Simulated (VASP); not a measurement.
# OsF2: relaxation of cell and atoms with r2SCAN

The system is OsF2, a slab with vacuum.

```
Os F
1.0
     2.64950    0.00000    0.00000
    -1.32475    2.29454    0.00000
     0.00000    0.00000   28.70863
Os F
1 2
Direct
  0.33333 0.66667 0.31349
  0.66667 0.33333 0.37403
  0.66667 0.33333 0.25296
```

* Program: VASP 6.6.1
* Task: relaxation of cell and atoms
* Functional: r2SCAN
* Potentials or basis: VASP PAW PBE potentials, release 64 (Os, F)
* Cutoff: 770 eV
* k mesh: 12 × 12 × 1
* Occupations: fermi-dirac, width 0.02 eV
* Spin: no spin polarisation
* Dipole correction: yes
* Further INCAR settings: ALGO = Normal; EDIFF = 1e-07; IBRION = 2; EDIFFG = -0.005; NSW = 80; ISIF = 3

* Relaxed cell: a = 2.626 Å, b = 2.626 Å, c = 28.709 Å, α = 90.00°, β = 90.00°, γ = 120.00°
* Space group after relaxing (to 0.1 Å): P-6m2 (No. 187)
* Energy gained by relaxing: 5.7 meV/atom
* Ionic steps: 5
* Band gap on the k mesh: zero (bands 11 and 12 overlap by 0.85 eV)

The path:
```csv
step,energy change (eV),largest force (eV/Å),pressure (GPa),volume (Å³)
1,0.0000,0.3406,-1.13,174.53
2,-0.0016,0.1151,1.01,167.69
3,-0.0159,0.1115,-0.08,170.96
4,-0.0168,0.0428,-0.04,171.26
5,-0.0170,0.0010,-0.02,171.46
```

Final structure:
```
Os F
1.0
     2.62609    0.00000    0.00000
    -1.31304    2.27426    0.00000
     0.00000    0.00000   28.70863
Os F
1 2
Direct
  0.33333 0.66667 0.31349
  0.66667 0.33333 0.37344
  0.66667 0.33333 0.25355
```

Levels at points of the mesh, in eV from the Fermi level:
| k point | band 8 | band 9 | band 10 | band 11 | band 12 | band 13 | band 14 | band 15 |
| --- | --- | --- | --- | --- | --- | --- | --- | --- |
| (0.00, 0.00, 0.00) | -3.72 | -3.72 | -2.21 | -2.21 | 0.49 | 0.49 | 1.41 | 7.38 |
| (0.50, 0.00, 0.00) | -4.39 | -4.00 | -0.83 | 0.38 | 0.83 | 2.58 | 5.23 | 10.61 |

Wall time 34 min on 1 thread of Intel(R) Xeon(R) 6975P-C (Granite Rapids) (shared host), peak memory 0.55 GiB.

Caveat: the PAW data sets were made with another functional, which shifts forces and pressure a little; spin-orbit coupling is left out, which moves the levels of the heavy elements.
